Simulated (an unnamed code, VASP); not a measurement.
**Two plane-wave programs on FeSi3**

```
Fe Si
1.0
     4.07894    0.00000    0.00000
    -2.03947    3.53246    0.00000
     0.00000    0.00000    7.16607
Fe Si
2 6
Direct
  0.33333 0.66667 0.25000
  0.66667 0.33333 0.75000
  0.00000 0.00000 0.25000
  0.00000 0.00000 0.75000
  0.33333 0.66667 0.57830
  0.66667 0.33333 0.07830
  0.33333 0.66667 0.92170
  0.66667 0.33333 0.42170
```

Alike in both runs: functional PBE; k mesh 6 × 6 × 4; occupations gaussian, width 0.1 eV; no spin polarisation.

The unnamed code relaxed the structure, and its values are those at the end. VASP's run is a single point on that final structure, the one shown.

|  | VASP | unnamed code |
| --- | --- | --- |
| version | VASP 6.6.1 | unnamed code |
| potentials or method | VASP PAW PBE potentials, release 64 (Fe, Si), cutoff 600 eV | scalar-relativistic, plane waves, PAW |
| valence electrons in the cell | 40 | 56 |

```csv
,VASP,unnamed code,unnamed code less VASP
gap on the k mesh at the Fermi level (eV),none,none,-
pressure (GPa),0.1,0.1,+0.02
```

A gap of «none» marks a metal or a gap that the smearing closes. VASP's potentials hold 40 valence electrons a cell and the unnamed code's 56, so a difference there can come from the potentials and not from the codes.

How long it took:

- unnamed code: 18 s of wall time on 1 thread of an Arm Neoverse V2, started by `dft run input.yaml --threads 1 --pin off --max-ram 2560MiB --backend cpu --events-out ev --progress --plain --runs-dir out`.

Each time is that of a single run on a host shared with other jobs, which can slow it. The unnamed code's time covers its whole relaxation, of 4 steps. The unnamed code was a development build. These times show the scale of the cost.
